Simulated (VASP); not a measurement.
Set up this calculation in VASP 6.6.1, as the native input.

| Item | Value |
| --- | --- |
| Task | single point |
| Functional | PBE |
| Potentials or basis | VASP PAW PBE potentials, release 64 (Zn, F) |
| Cutoff | 600 eV |
| k mesh | 6 × 6 × 10 |
| Occupations | gaussian, width 0.05 eV |
| Spin | no spin polarisation |
| Dipole correction | no |
| Further INCAR settings | ALGO = Normal; EDIFF = 1e-06; NBANDS = 35 |

The structure of ZnF2 lies in POSCAR:

```
ZnF2
1.0
    4.7191621913      0.0000000000      0.0000000000
    0.0000000000      4.7191621913      0.0000000000
    0.0000000000      0.0000000000      3.1539137257
Zn F
2 4
Direct
    0.0000000000      0.0000000000      0.0000000000
    0.5000000000      0.5000000000      0.5000000000
    0.3029645918      0.3029645918      0.0000000000
    0.1970354082      0.8029645918      0.5000000000
    0.6970354082      0.6970354082      0.0000000000
    0.8029645918      0.1970354082      0.5000000000
```

The input as run:

INCAR

```
PREC     = Accurate       # precision mode
ENCUT    = 600            # plane-wave cutoff, eV
EDIFF    = 1E-6           # SCF threshold, eV
ISMEAR   = 0              # smearing method
SIGMA    = 0.05           # smearing width, eV
LREAL    = F              # projectors in reciprocal space
LASPH    = T              # aspherical terms in the spheres
NELM     = 120            # most SCF steps
ALGO     = Normal         # electronic algorithm
ISIF     = 2              # what is computed and relaxed
LWAVE    = F              # write WAVECAR
LCHARG   = F              # write CHGCAR
GGA      = PE             # functional
NBANDS   = 35             # bands
GGA_COMPAT= F
```

KPOINTS

```
Automatic mesh
0
Gamma
  6 6 10
```

Potentials or basis: VASP PAW PBE potentials, release 64 (Zn, F).

Launch:

```sh
$ cat potpaw_PBE.64/Zn/POTCAR potpaw_PBE.64/F/POTCAR > POTCAR
$ mpirun -np 1 vasp_std > vasp.out
```

It gave:

```json
{"Pressure": "4.9 GPa", "Band gap on the k mesh": "3.46 eV"}
```

Caveat: the cell stands under pressure.

Run time: 94 s on 1 thread of AMD EPYC 9R45 96-Core Processor (Zen 5), on a shared host, peak memory 0.25 GiB.
